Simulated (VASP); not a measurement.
# Hg6H (Cmmm) in VASP: relaxation of cell and atoms with PBE

Aim: the relaxation of cell and atoms of Hg6H with PBE.

Program: VASP 6.6.1. These are calculated values, not measurements. Logs are shortened: lines on timing, memory, paths and dates and some standing lists are left out, and cuts for length are marked.

### 1 The cell of the first run

It takes space group Cmmm (No. 65, orthorhombic). Conventional cell: a = 5.571 Å, b = 9.649 Å, c = 6.445 Å, α = 90.00°, β = 90.00°, γ = 90.00°. Within 3.0 Å of Hg (site symmetry m) lie 1 H at 2.28 Å. Hg (site symmetry mmm) has 2 H at 2.79 Å and 14 Hg at 3.22 to 3.60 Å within 3.7 Å. Hg (site symmetry mmm) has 14 Hg at 3.22 to 3.60 Å and 4 H at 4.26 Å within 4.3 Å. Within 3.0 Å of H (site symmetry mmm) lie 6 Hg at 2.28 to 2.79 Å.

### 2 Relaxation of cell and atoms, PBE

The input, INCAR:

```
PREC = Accurate
ENCUT = 600
EDIFF = 1E-7
ISMEAR = 0
SIGMA = 0.1
LREAL = False
LASPH = True
NELM = 100
ALGO = Fast
ISIF = 3
LWAVE = False
LCHARG = False
GGA = PE
IBRION = 2
NSW = 90
EDIFFG = -0.025
```

The input, KPOINTS:

```
regular mesh
0
Gamma
  6 6 6
```

The input, POSCAR:

```
Hg6H
1.0
    5.5709757877      0.0000000000      0.0000000000
   -2.7854878938      4.8246065560      0.0000000000
    0.0000000000      0.0000000000      6.4447721482
Hg H
6 1
Direct
    0.3333333333      0.6666666667      0.2500000000
    0.3333333333      0.6666666667      0.7500000000
    0.0000000000      0.0000000000      0.0000000000
    0.0000000000      0.0000000000      0.5000000000
    0.6666666667      0.3333333333      0.2500000000
    0.6666666667      0.3333333333      0.7500000000
    1.0000000000      0.5000000000      0.0000000000
```

Potentials or basis: VASP PAW PBE potentials, release 64 (Hg, H).

Run with:

```
$ cat potpaw_PBE.64/Hg/POTCAR potpaw_PBE.64/H/POTCAR > POTCAR
$ mpirun -np 1 vasp_std > vasp.out
```

OUTCAR:

```text
PREC = Accurate
   ENCUT = 600
   EDIFF = 1E-7
   ISMEAR = 0
   LREAL = False
   LASPH = True
   NELM = 100
   ISIF = 3
   GGA = PE
   IBRION = 2
   NSW = 90
   EDIFFG = -0.025

 ion  position               nearest neighbor table
   1  0.333  0.667  0.250-   7 2.28   5 3.22   5 3.22   5 3.22   2 3.22   2 3.22   3 3.60   4 3.60
                             4 3.60   3 3.60   3 3.60   4 3.60
   2  0.333  0.667  0.750-   7 2.28   6 3.22   6 3.22   6 3.22   1 3.22   1 3.22   3 3.60   4 3.60
                             4 3.60   3 3.60   3 3.60   4 3.60
   3  0.000  0.000  0.000-   4 3.22   4 3.22   1 3.60   5 3.60   6 3.60   2 3.60   1 3.60   2 3.60
                             5 3.60   6 3.60   5 3.60   6 3.60   1 3.60   2 3.60
   4  0.000  0.000  0.500-   3 3.22   3 3.22   1 3.60   5 3.60   6 3.60   2 3.60   1 3.60   2 3.60
                             5 3.60   6 3.60   5 3.60   6 3.60   1 3.60   2 3.60
   5  0.667  0.333  0.250-   7 2.28   1 3.22   1 3.22   1 3.22   6 3.22   6 3.22   3 3.60   4 3.60
                             4 3.60   3 3.60   3 3.60   4 3.60
   6  0.667  0.333  0.750-   7 2.28   2 3.22   2 3.22   2 3.22   5 3.22   5 3.22   3 3.60   4 3.60
                             4 3.60   3 3.60   3 3.60   4 3.60
   7  0.000  0.500  0.000-   1 2.28   2 2.28   5 2.28   6 2.28

  LATTYP: Found a hexagonal cell.
 ALAT       =     5.5709757877
 C/A-ratio  =     1.1568479911

  Lattice vectors:

 A1 = (   5.5709757877,   0.0000000000,   0.0000000000)
 A2 = (  -2.7854878938,   4.8246065560,   0.0000000000)
 A3 = (   0.0000000000,   0.0000000000,   6.4447721482)

Analysis of symmetry for initial positions (statically):
=====================================================================
 Subroutine PRICEL returns:
 Original cell was already a primitive cell.

 Routine SETGRP: Setting up the symmetry group for a
 hexagonal supercell.

 Subroutine GETGRP returns: Found  8 space group operations
 (whereof  8 operations were pure point group operations)
 out of a pool of 24 trial point group operations.

The static configuration has the point symmetry D_2h.

Analysis of symmetry for dynamics (positions and initial velocities):
=====================================================================
 Subroutine PRICEL returns:
 Original cell was already a primitive cell.

 Routine SETGRP: Setting up the symmetry group for a
 hexagonal supercell.

 Subroutine GETGRP returns: Found  8 space group operations
 (whereof  8 operations were pure point group operations)
 out of a pool of 24 trial point group operations.

The dynamic configuration has the point symmetry D_2h.

 Subroutine INISYM returns: Found  8 space group operations
 (whereof  8 operations are pure point group operations),
 and found     1 'primitive' translations

----------------------------------------------------------------------------------------

                                     Primitive cell

  volume of cell :     173.2211

  direct lattice vectors                    reciprocal lattice vectors
     5.570975788  0.000000000  0.000000000     0.179501767  0.103635394  0.000000000
    -2.785487894  4.824606556  0.000000000     0.000000000  0.207270787  0.000000000
     0.000000000  0.000000000  6.444772148     0.000000000  0.000000000  0.155164524

  length of vectors
     5.570975788  5.570975788  6.444772148     0.207270787  0.207270787  0.155164524

  position of ions in fractional coordinates (direct lattice)
     0.333333333  0.666666667  0.250000000
     0.333333333  0.666666667  0.750000000
     0.000000000  0.000000000  0.000000000
     0.000000000  0.000000000  0.500000000
     0.666666667  0.333333333  0.250000000
     0.666666667  0.333333333  0.750000000
     0.000000000  0.500000000  0.000000000

  ion indices of the primitive-cell ions
   primitive index   ion index
                 1           1
                 2           2
                 3           3
                 4           4
                 5           5
                 6           6
                 7           7

----------------------------------------------------------------------------------------

 KPOINTS: regular mesh

Automatic generation of k-mesh.
 Grid dimensions read from file:
 generate k-points for:    6    6    6

 Generating k-lattice:

  Cartesian coordinates                     Fractional coordinates (reciprocal lattice)
     0.029916961  0.017272566  0.000000000     0.166666667  0.000000000  0.000000000
     0.000000000  0.034545131  0.000000000     0.000000000  0.166666667  0.000000000
     0.000000000  0.000000000  0.025860754     0.000000000  0.000000000  0.166666667

  Length of vectors
     0.034545131  0.034545131  0.025860754

  Shift w.r.t. Gamma in fractional coordinates (k-lattice)
     0.000000000  0.000000000  0.000000000

 Subroutine IBZKPT returns following result:
 ===========================================

 Found     52 irreducible k-points:

 Following reciprocal coordinates:
            Coordinates               Weight
  0.000000  0.000000  0.000000      1.000000
  0.166667  0.000000  0.000000      2.000000
  0.000000  0.166667  0.000000      4.000000
  0.333333  0.000000  0.000000      2.000000
  0.000000  0.333333  0.000000      4.000000
  0.500000  0.000000  0.000000      1.000000
[... 16 lines left out ...]
  0.333333  0.166667  0.166667      8.000000
 -0.166667  0.500000  0.166667      8.000000
 [... further k-points ...]
   k-points           NKPTS =     52   k-points in BZ     NKDIM =     52   number of bands    NBANDS=     43
   number of dos      NEDOS =    301   number of ions     NIONS =      7
   total plane-waves  NPLWV = 124416
   dimension x,y,z NGX =    48 NGY =   48 NGZ =   54
   dimension x,y,z NGXF=    96 NGYF=   96 NGZF=  108
   ions per type =               6   1
   NGX,Y,Z   is equivalent  to a cutoff of  14.32, 14.32, 13.93 a.u.
   NGXF,Y,Z  is equivalent  to a cutoff of  28.65, 28.65, 27.86 a.u.
 SYSTEM =  unknown system
   PREC   = accura    normal or accurate (medium, high low for compatibility)
   ISTART =      0    job   : 0-new  1-cont  2-samecut
   ICHARG =      2    charge: 1-file 2-atom 10-const
   ISPIN  =      1    spin polarized calculation?
   LNONCOLLINEAR =      F non collinear calculations
   LSORBIT =      F    spin-orbit coupling
   LASPH  =      T    aspherical Exc in radial PAW
   ENCUT  =  600.0 eV  44.10 Ry    6.64 a.u.  11.13 11.13 12.87*2*pi/ulx,y,z
   NELM   =    100;   NELMIN=  2; NELMDL= -5     # of ELM steps
   EDIFF  = 0.1E-06   stopping-criterion for ELM
   LREAL  =      F    real-space projection
   EDIFFG = -.3E-01   stopping-criterion for IOM
   NSW    =     90    number of steps for IOM
   IBRION =      2    ionic relax: 0-MD 1-quasi-New 2-CG
   NFREE  =      1    steps in history (QN), initial steepest desc. (CG)
   ISIF   =      3    stress and relaxation
   ISYM   =      2    0-nonsym 1-usesym 2-fastsym
   POTIM  = 0.5000    time-step for ionic-motion
   TEBEG  =    0.0;   TEEND  =   0.0 temperature during run
   PSTRESS=    0.0 pullay stress
   NELECT =      73.0000    total number of electrons
   NUPDOWN=      -1.0000    fix difference up-down
   EMIN   =  10.00;   EMAX   =-10.00  energy-range for DOS
   EFERMI =   0.00;   METHOD = LEGACY
   ISMEAR =     0;   SIGMA  =   0.10  broadening in eV -4-tet -1-fermi 0-gaus
   EFERMI_NEDOS =   21; number of points for ismear=-14 and -15
   IALGO  =     68    algorithm
   IMIX   =      4    mixing-type and parameters
     AMIX     =   0.40;   BMIX     =  1.00
     AMIX_MAG =   1.60;   BMIX_MAG =  1.00
  volume/ion in A,a.u.               =      24.75       166.99
  Fermi-wavevector in a.u.,A,eV,Ry     =   1.227389  2.319429 20.496954  1.506484
  Thomas-Fermi vector in A             =   2.362354
   LORBIT       =      0    0 simple, 1 ext, 2 COOP (PROOUT), +10 PAW based schemes
   GGA     = PE    functional components
   LHFCALC =     F    Hartree Fock is set to
   AEXX    =    0.0000 exact exchange contribution
   IVDW    =     0    specifies the selected vdW correction
   LEPSILON=     F    determine dielectric tensor
   LRPA    =     F    only Hartree local field effects (RPA)
 conjugate gradient relaxation of ions
 non-spin polarized calculation
 RMM-DIIS sequential band-by-band and
 Gauss-broadening in eV      SIGMA  =   0.10
  energy-cutoff  :      600.00
  volume of cell :      173.22
 maximum number of plane-waves:      5808
 NGX is ok and might be reduce to    48

--------------------------------------- Ionic step        1  -------------------------------------------

 number of electron      73.0000009 magnetization

 Free energy of the ion-electron system (eV)
  ---------------------------------------------------
  ext. energy  EPLUGINS =         0.00000000
  ---------------------------------------------------
  free energy    TOTEN  =        -3.02421346 eV

  energy without entropy =       -3.01473624  energy(sigma->0) =       -3.01947485

------------------------ aborting loop because EDIFF is reached ----------------------------------------

  FORCE on cell =-STRESS in cart. coord.  units (eV):
  Direction    XX          YY          ZZ          XY          YZ          ZX
  --------------------------------------------------------------------------------------
  -------------------------------------------------------------------------------------
  Total        0.0942249      0.0919884      0.0073316      0.0019369      0.0000000      0.0000000
  in kB        0.8715167      0.8508305      0.0678119      0.0179149      0.0000000      0.0000000
  external PRESSURE =       0.5967197 kB  Pullay stress =       0.0000000 kB
[... 313 lines left out ...]
  energy  without entropy=       -3.0461994508  energy(sigma->0) =       -3.05100722

--------------------------------------- Ionic step        9  -------------------------------------------

 number of electron      73.0000001 magnetization

 Free energy of the ion-electron system (eV)
  ---------------------------------------------------
  ext. energy  EPLUGINS =         0.00000000
  ---------------------------------------------------
  free energy    TOTEN  =        -3.05800983 eV

  energy without entropy =       -3.04753798  energy(sigma->0) =       -3.05277391

 E-fermi :   1.3960     XC(G=0):  -9.9202

 val. band max:        1.3912153718   @ k =   0.0000   0.0000   0.3333
 cond. band min:       1.3963318759   @ k =   0.3333   0.3333   0.0000
 fundamental gap:      0.0051165041
 Fermi energy:         1.3960207735

 k-point     1 :       0.0000    0.0000    0.0000
  band No.  band energies     occupation
      1      -6.7114      2.00000
      2      -5.8952      2.00000
      3      -5.7416      2.00000
      4      -5.6150      2.00000
      5      -5.5813      2.00000
      6      -5.3817      2.00000
[... 1093 lines left out ...]
     42       5.4748      0.00000
     43       6.5300      0.00000

 [... further k-points ...]

------------------------ aborting loop because EDIFF is reached ----------------------------------------

  FORCE on cell =-STRESS in cart. coord.  units (eV):
  Direction    XX          YY          ZZ          XY          YZ          ZX
  --------------------------------------------------------------------------------------
  -------------------------------------------------------------------------------------
  Total        0.0019795      0.0126160      0.0624585     -0.0092115      0.0000000      0.0000000
  in kB        0.0184191      0.1173893      0.5811619     -0.0857107      0.0000000      0.0000000
  external PRESSURE =       0.2389901 kB  Pullay stress =       0.0000000 kB
[... 22 lines left out ...]
  FREE ENERGIE OF THE ION-ELECTRON SYSTEM (eV)
  ---------------------------------------------------
  free  energy   TOTEN  =        -3.0580098278 eV

  energy  without entropy=       -3.0475379839  energy(sigma->0) =       -3.05277391

 reached required accuracy - stopping structural energy minimisation
```

Wall time 73 min (1 thread of Oxide Virtual Turin-like, shared host); peak memory 0.56 GiB.

What came out:

| Quantity | Value |
| --- | --- |
| Free energy | -3.0580 eV |
| Relaxed volume | 24.60 Å³/atom |
| Relaxed cell | a = 5.517 Å, b = 5.723 Å, c = 6.379 Å, α = 90.00°, β = 90.00°, γ = 121.25° |
| Space group after relaxing (to 0.1 Å) | Cmmm (No. 65) |
| Energy gained by relaxing | 4.8 meV/atom |
| Ionic steps | 9 |
| Pressure after relaxing | 0.0 GPa |
| Largest force after relaxing | 0.015 eV/Å |
| Band gap on the k mesh | zero (an odd number of electrons rules out a gap without spin polarisation) |

Forces in eV/Å, atoms in the order of the input:
```
Hg   0.011  0.006 -0.009
Hg   0.011  0.006  0.009
Hg   0.000  0.000  0.000
Hg   0.000  0.000  0.000
Hg  -0.011 -0.006 -0.009
Hg  -0.011 -0.006  0.009
H    0.000  0.000  0.000
```

Step by step:
```csv
step,energy change (eV),largest force (eV/Å),pressure (GPa),volume (Å³)
1,0.0000,0.2052,0.06,173.22
2,-0.0074,0.1662,0.00,173.45
3,-0.0204,0.0592,-0.16,174.15
4,-0.0219,0.0275,-0.21,174.46
5,-0.0260,0.0308,-0.07,173.07
6,-0.0283,0.0377,0.11,171.43
7,-0.0284,0.0405,0.17,170.94
8,-0.0316,0.0300,0.11,171.47
9,-0.0338,0.0153,0.02,172.19
```

Final structure:
```xyz
7
Lattice="5.5153 -0.1199 0.0000 -2.8615 4.9563 0.0000 0.0000 0.0000 6.3792" Properties=species:S:1:pos:R:3 pbc="T T T"
Hg   -0.0120    3.2973    1.6369
Hg   -0.0120    3.2973    4.7423
Hg    0.0000    0.0000    6.3792
Hg    0.0000    0.0000    3.1896
Hg    2.6658    1.5391    1.6369
Hg    2.6658    1.5391    4.7423
H    -1.4308    2.4782    6.3792
```

Caveat: spin-orbit coupling is left out, which moves the levels of the heavy elements.
